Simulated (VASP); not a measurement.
# ZnO (P6_3mc) in VASP: single point with PBE

Aim: the single point of ZnO with PBE.

All numbers are computed with VASP 6.6.1; they aren't measurements. Logs are shortened: lines on timing, memory, paths and dates and some standing lists are left out, and cuts for length are marked.

## 1. The cell of the first run

The structure is hexagonal, space group P6_3mc (No. 186). Conventional cell: a = 3.249 Å, b = 3.249 Å, c = 5.204 Å, α = 90.00°, β = 90.00°, γ = 120.00°. Within 2.6 Å of Zn (site symmetry 3m) lie 4 O at 1.97 to 1.99 Å. O (site symmetry 3m) has 4 Zn at 1.97 to 1.99 Å within 2.6 Å.

## 2. Single point, PBE

INCAR reads:

```
SYSTEM = ZnO
PREC = Accurate ; ENCUT = 600
EDIFF = 1E-6 ; ISMEAR = 0
SIGMA = 0.1 ; LREAL = .False.
LASPH = .True. ; NELM = 120
ALGO = Normal ; ISIF = 2
LWAVE = .False. ; LCHARG = .False.
GGA = PE ; ISYM = 0
NBANDS = 86 ; GGA_COMPAT = .False.
```

KPOINTS reads:

```
Automatic mesh
0
Gamma
  2 2 2
  0.5 0.5 0.5
```

POSCAR reads:

```
ZnO
1.0
    1.6246993620      2.8140618419     -5.2038000000
    1.6246993620      2.8140618419      5.2038000000
    3.2493987238     -5.6281236839      0.0000000000
Zn O
8 8
Direct
    0.1666666667      0.1666666667      0.3333333333
    0.1666666667      0.1666666667      0.8333333333
    0.6666666667      0.6666666667      0.3333333333
    0.6666666667      0.6666666667      0.8333333333
    0.0833333333      0.5833333333      0.6666666667
    0.0833333333      0.5833333333      0.1666666667
    0.5833333333      0.0833333333      0.6666666667
    0.5833333333      0.0833333333      0.1666666667
    0.9756166667      0.3577166667      0.3333333333
    0.9756166667      0.3577166667      0.8333333333
    0.4756166667      0.8577166667      0.3333333333
    0.4756166667      0.8577166667      0.8333333333
    0.8922833333      0.7743833333      0.6666666667
    0.8922833333      0.7743833333      0.1666666667
    0.3922833333      0.2743833333      0.6666666667
    0.3922833333      0.2743833333      0.1666666667
```

Potentials or basis: VASP PAW PBE potentials, release 64 (Zn, O).

The run is started by

```console
cat potpaw_PBE.64/Zn/POTCAR potpaw_PBE.64/O/POTCAR > POTCAR
mpirun -np 1 vasp_std > vasp.out
```

OUTCAR:

```text
SYSTEM = ZnO
   PREC = Accurate
   ENCUT = 600
   EDIFF = 1E-6
   ISMEAR = 0
   LREAL = .False.
   LASPH = .True.
   NELM = 120
   ISIF = 2
   GGA = PE
   ISYM = 0

 ion  position               nearest neighbor table
   1  0.167  0.167  0.333-  16 1.97  15 1.97  14 1.97   9 1.99
   2  0.167  0.167  0.833-  15 1.97  16 1.97  13 1.97  10 1.99
   3  0.667  0.667  0.333-  14 1.97  13 1.97  16 1.97  11 1.99
   4  0.667  0.667  0.833-  13 1.97  14 1.97  15 1.97  12 1.99
   5  0.083  0.583  0.667-  10 1.97   9 1.97  12 1.97  13 1.99
   6  0.083  0.583  0.167-   9 1.97  10 1.97  11 1.97  14 1.99
[... 8 lines left out ...]
  15  0.392  0.274  0.667-   2 1.97   1 1.97   4 1.97   7 1.99
  16  0.392  0.274  0.167-   1 1.97   2 1.97   3 1.97   8 1.99

IMPORTANT INFORMATION: All symmetrisations will be switched off!
NOSYMM: (Re-)initialisation of all symmetry stuff for point group C_1.

----------------------------------------------------------------------------------------

                                     Primitive cell

  volume of cell :     190.3344

  direct lattice vectors                    reciprocal lattice vectors
     1.624699362  2.814061842 -5.203800000     0.153874622  0.088839554 -0.096083631
     1.624699362  2.814061842  5.203800000     0.153874622  0.088839554  0.096083631
     3.249398724 -5.628123684  0.000000000     0.153874622 -0.088839554  0.000000000

  length of vectors
     6.134991973  6.134991973  6.498797448     0.201994876  0.201994876  0.177679109

  position of ions in fractional coordinates (direct lattice)
     0.166666667  0.166666667  0.333333333
     0.166666667  0.166666667  0.833333333
     0.666666667  0.666666667  0.333333333
     0.666666667  0.666666667  0.833333333
     0.083333333  0.583333333  0.666666667
     0.083333333  0.583333333  0.166666667
[... 8 lines left out ...]
     0.392283333  0.274383333  0.666666667
     0.392283333  0.274383333  0.166666667

  ion indices of the primitive-cell ions
   primitive index   ion index
                 1           1
                 2           2
                 3           3
                 4           4
                 5           5
                 6           6
[... 8 lines left out ...]
                15          15
                16          16

----------------------------------------------------------------------------------------

 KPOINTS: Automatic mesh

Automatic generation of k-mesh.
 Grid dimensions read from file:
 generate k-points for:    2    2    2

 Generating k-lattice:

  Cartesian coordinates                     Fractional coordinates (reciprocal lattice)
     0.076937311  0.044419777 -0.048041816     0.500000000  0.000000000  0.000000000
     0.076937311  0.044419777  0.048041816     0.000000000  0.500000000  0.000000000
     0.076937311 -0.044419777  0.000000000     0.000000000  0.000000000  0.500000000

  Length of vectors
     0.100997438  0.100997438  0.088839554

  Shift w.r.t. Gamma in fractional coordinates (k-lattice)
     0.500000000  0.500000000  0.500000000

 Subroutine IBZKPT returns following result:
 ===========================================

 Found      4 irreducible k-points:

 Following reciprocal coordinates:
            Coordinates               Weight
  0.250000  0.250000  0.250000      2.000000
 -0.250000  0.250000  0.250000      2.000000
 -0.250000  0.250000 -0.250000      2.000000
 -0.250000 -0.250000  0.250000      2.000000
   k-points           NKPTS =      4   k-points in BZ     NKDIM =      4   number of bands    NBANDS=     86
   number of dos      NEDOS =    301   number of ions     NIONS =     16
   total plane-waves  NPLWV = 135000
   dimension x,y,z NGX =    50 NGY =   50 NGZ =   54
   dimension x,y,z NGXF=   100 NGYF=  100 NGZF=  108
   ions per type =               8   8
   NGX,Y,Z   is equivalent  to a cutoff of  13.55, 13.55, 13.81 a.u.
   NGXF,Y,Z  is equivalent  to a cutoff of  27.10, 27.10, 27.63 a.u.
 SYSTEM =  ZnO
   PREC   = accura    normal or accurate (medium, high low for compatibility)
   ISTART =      0    job   : 0-new  1-cont  2-samecut
   ICHARG =      2    charge: 1-file 2-atom 10-const
   ISPIN  =      1    spin polarized calculation?
   LNONCOLLINEAR =      F non collinear calculations
   LSORBIT =      F    spin-orbit coupling
   LASPH  =      T    aspherical Exc in radial PAW
   ENCUT  =  600.0 eV  44.10 Ry    6.64 a.u.  12.25 12.25 12.98*2*pi/ulx,y,z
   NELM   =    120;   NELMIN=  2; NELMDL= -5     # of ELM steps
   EDIFF  = 0.1E-05   stopping-criterion for ELM
   LREAL  =      F    real-space projection
   EDIFFG = 0.1E-04   stopping-criterion for IOM
   NSW    =      0    number of steps for IOM
   IBRION =     -1    ionic relax: 0-MD 1-quasi-New 2-CG
   NFREE  =      0    steps in history (QN), initial steepest desc. (CG)
   ISIF   =      2    stress and relaxation
   ISYM   =      0    0-nonsym 1-usesym 2-fastsym
   POTIM  = 0.5000    time-step for ionic-motion
   TEBEG  =    0.0;   TEEND  =   0.0 temperature during run
   PSTRESS=    0.0 pullay stress
   NELECT =     144.0000    total number of electrons
   NUPDOWN=      -1.0000    fix difference up-down
   EMIN   =  10.00;   EMAX   =-10.00  energy-range for DOS
   EFERMI =   0.00;   METHOD = LEGACY
   ISMEAR =     0;   SIGMA  =   0.10  broadening in eV -4-tet -1-fermi 0-gaus
   EFERMI_NEDOS =   21; number of points for ismear=-14 and -15
   IALGO  =     38    algorithm
   IMIX   =      4    mixing-type and parameters
     AMIX     =   0.40;   BMIX     =  1.00
     AMIX_MAG =   1.60;   BMIX_MAG =  1.00
  volume/ion in A,a.u.               =      11.90        80.28
  Fermi-wavevector in a.u.,A,eV,Ry     =   1.491729  2.818959 30.276436  2.225255
  Thomas-Fermi vector in A             =   2.604347
   LORBIT       =      0    0 simple, 1 ext, 2 COOP (PROOUT), +10 PAW based schemes
   GGA     = PE    functional components
   LHFCALC =     F    Hartree Fock is set to
   AEXX    =    0.0000 exact exchange contribution
   IVDW    =     0    specifies the selected vdW correction
   LEPSILON=     F    determine dielectric tensor
   LRPA    =     F    only Hartree local field effects (RPA)
 non-spin polarized calculation
 Gauss-broadening in eV      SIGMA  =   0.10
  energy-cutoff  :      600.00
  volume of cell :      190.33
 maximum number of plane-waves:      6361
 NGX is ok and might be reduce to    50
   NGX = 25   NGY = 25   NGZ = 25

 number of electron     144.0000031 magnetization

 Free energy of the ion-electron system (eV)
  ---------------------------------------------------
  ext. energy  EPLUGINS =         0.00000000
  ---------------------------------------------------
  free energy    TOTEN  =       -71.35270521 eV

  energy without entropy =      -71.35270521  energy(sigma->0) =      -71.35270521

 E-fermi :   1.4316     XC(G=0): -10.9140

 val. band max:        0.9634577832   @ k =  -0.2500   0.2500  -0.2500
 cond. band min:       3.7121072781   @ k =  -0.2500   0.2500  -0.2500
 fundamental gap:      2.7486494949
 Fermi energy:         1.4315798329

 k-point     1 :       0.2500    0.2500    0.2500
  band No.  band energies     occupation
      1     -16.4201      2.00000
      2     -16.4201      2.00000
      3     -16.3653      2.00000
      4     -16.3653      2.00000
      5     -16.0431      2.00000
      6     -16.0431      2.00000
[... 76 lines left out ...]
     83       9.6613      0.00000
     84       9.6613      0.00000

 k-point     2 :      -0.2500    0.2500    0.2500
  band No.  band energies     occupation
      1     -16.7126      2.00000
      2     -16.2847      2.00000
      3     -16.2308      2.00000
      4     -16.1764      2.00000
      5     -16.1764      2.00000
      6     -16.0356      2.00000
[... 76 lines left out ...]
     83       9.5695      0.00000
     84       9.8220      0.00000

 k-point     3 :      -0.2500    0.2500   -0.2500
  band No.  band energies     occupation
      1     -16.7126      2.00000
      2     -16.2847      2.00000
      3     -16.2308      2.00000
      4     -16.1764      2.00000
      5     -16.1764      2.00000
      6     -16.0356      2.00000
[... 76 lines left out ...]
     83       9.5695      0.00000
     84       9.8220      0.00000

 k-point     4 :      -0.2500   -0.2500    0.2500
  band No.  band energies     occupation
      1     -16.6573      2.00000
      2     -16.2056      2.00000
      3     -16.2056      2.00000
      4     -16.2056      2.00000
      5     -16.2056      2.00000
      6     -16.1015      2.00000
[... 76 lines left out ...]
     83       9.5804      0.00000
     84      10.2697      0.00000
 [bands above 84 left out]

------------------------ aborting loop because EDIFF is reached ----------------------------------------

  FORCE on cell =-STRESS in cart. coord.  units (eV):
  Direction    XX          YY          ZZ          XY          YZ          ZX
  --------------------------------------------------------------------------------------
  -------------------------------------------------------------------------------------
  Total        6.6418719      6.8431137      7.1173734      0.1720131      0.0000051      0.0000220
  in kB       55.9092734     57.6032657     59.9119016      1.4479543      0.0000433      0.0001851
  external PRESSURE =      57.8081469 kB  Pullay stress =       0.0000000 kB

 VOLUME and BASIS-vectors are now :
 -----------------------------------------------------------------------------
  energy-cutoff  :      600.00
  volume of cell :      190.33
      direct lattice vectors                 reciprocal lattice vectors
     1.624699362  2.814061842 -5.203800000     0.153874622  0.088839554 -0.096083631
     1.624699362  2.814061842  5.203800000     0.153874622  0.088839554  0.096083631
     3.249398724 -5.628123684  0.000000000     0.153874622 -0.088839554  0.000000000

 POSITION                                       TOTAL-FORCE (eV/Angst)
 -----------------------------------------------------------------------------------
      1.62470     -0.93802      0.00000         0.004739     -0.002590      0.033601
      3.24940     -3.75208      0.00000         0.004751     -0.002598      0.033614
      3.24940      1.87604      0.00000         0.004744     -0.002585      0.033599
      4.87410     -0.93802      0.00000         0.004755     -0.002593      0.033595
      3.24940     -1.87604      2.60190        -0.004750      0.002578      0.033578
      1.62470      0.93802      2.60190        -0.004751      0.002591      0.033588
[... 8 lines left out ...]
      3.24940     -1.87604     -0.61353         0.006123     -0.003475     -0.033586
      1.62470      0.93802     -0.61353         0.006120     -0.003531     -0.033605
 -----------------------------------------------------------------------------------
    total drift:                               -0.000001      0.000007      0.001533

  FREE ENERGIE OF THE ION-ELECTRON SYSTEM (eV)
  ---------------------------------------------------
  free  energy   TOTEN  =       -71.3527052074 eV

  energy  without entropy=      -71.3527052074  energy(sigma->0) =      -71.35270521
```

Wall time 2.9 min (1 thread of AMD EPYC 7R43 (Zen 3), shared host); peak memory 0.32 GiB.

What came out:

```yaml
Free_energy: -71.3527 eV
Pressure: 5.8 GPa
Largest_force: 0.034 eV/Å
Band_gap_on_the_k_mesh: 2.75 eV
```

Forces in eV/Å, atoms in the order of the input:
```
Zn   0.005 -0.003  0.034
Zn   0.005 -0.003  0.034
Zn   0.005 -0.003  0.034
Zn   0.005 -0.003  0.034
Zn  -0.005  0.003  0.034
Zn  -0.005  0.003  0.034
Zn  -0.005  0.003  0.034
Zn  -0.005  0.003  0.034
O   -0.006  0.004 -0.034
O   -0.006  0.003 -0.034
O   -0.006  0.004 -0.034
O   -0.006  0.004 -0.034
O    0.006 -0.004 -0.034
O    0.006 -0.003 -0.034
O    0.006 -0.003 -0.034
O    0.006 -0.004 -0.034
```

Caveat: the k points lie up to 0.63 Å⁻¹ apart; a shifted mesh leaves out Γ, where band edges can lie. A k mesh can miss the band edges.
